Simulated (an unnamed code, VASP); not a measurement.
**Ge4MoW in VASP and in the unnamed code**

```
Ge Mo W
1.0
     3.57199    0.00000    0.00000
     0.00000    3.57199    0.00000
     0.00000    0.00000    8.81378
Ge Mo W
4 1 1
Cartesian
  0.0000 0.0000 2.9376
  1.7860 1.7860 7.3445
  0.0000 0.0000 5.8761
  1.7860 1.7860 1.4693
  1.7860 1.7860 4.4069
  0.0000 0.0000 0.0000
```

Alike in both runs: task relaxation of cell and atoms; functional PBE; k mesh 6 × 6 × 2; occupations gaussian, width 0.1 eV; no spin polarisation.

|  | VASP | unnamed code |
| --- | --- | --- |
| version | VASP 6.6.1 | unnamed code |
| potentials or method | VASP PAW PBE potentials, release 64 (Ge_d, Mo_sv, W_sv), cutoff 600 eV | scalar-relativistic, plane waves, PAW |
| valence electrons in the cell | 84 | 84 |

```tsv
	VASP	unnamed code	unnamed code less VASP
gap on the k mesh at the Fermi level, each at its own relaxed structure (eV)	none	none	-
relaxed volume (Å³/atom)	15.45	15.42	-0.030
relaxed cell length with the largest relative difference (Å)	3.339	3.336	-0.0029
```

A gap of «none» marks a metal or a gap that the smearing closes.

Neither program's run includes spin-orbit coupling. Noted on VASP's run: the volume moved by over 15 %.

Run times:

|  | VASP | unnamed code |
| --- | --- | --- |
| wall time | not given | 77 s |
| run on | 1 core | 1 thread |
| processor | Intel Xeon Platinum 8488C (Sapphire Rapids) | Intel Xeon at 2.7 GHz |
| launch command | `mpirun -np 1 vasp_std > vasp.out` | `dft run input.yaml --threads 1 --pin off --max-ram 2560MiB --backend cpu --events-out ev --progress --plain --runs-dir out` |

Each time is that of a single run on a shared host, so it is rough. The unnamed code's time covers its whole relaxation, of 6 steps. The unnamed code was a development build. These times show the scale of the cost.
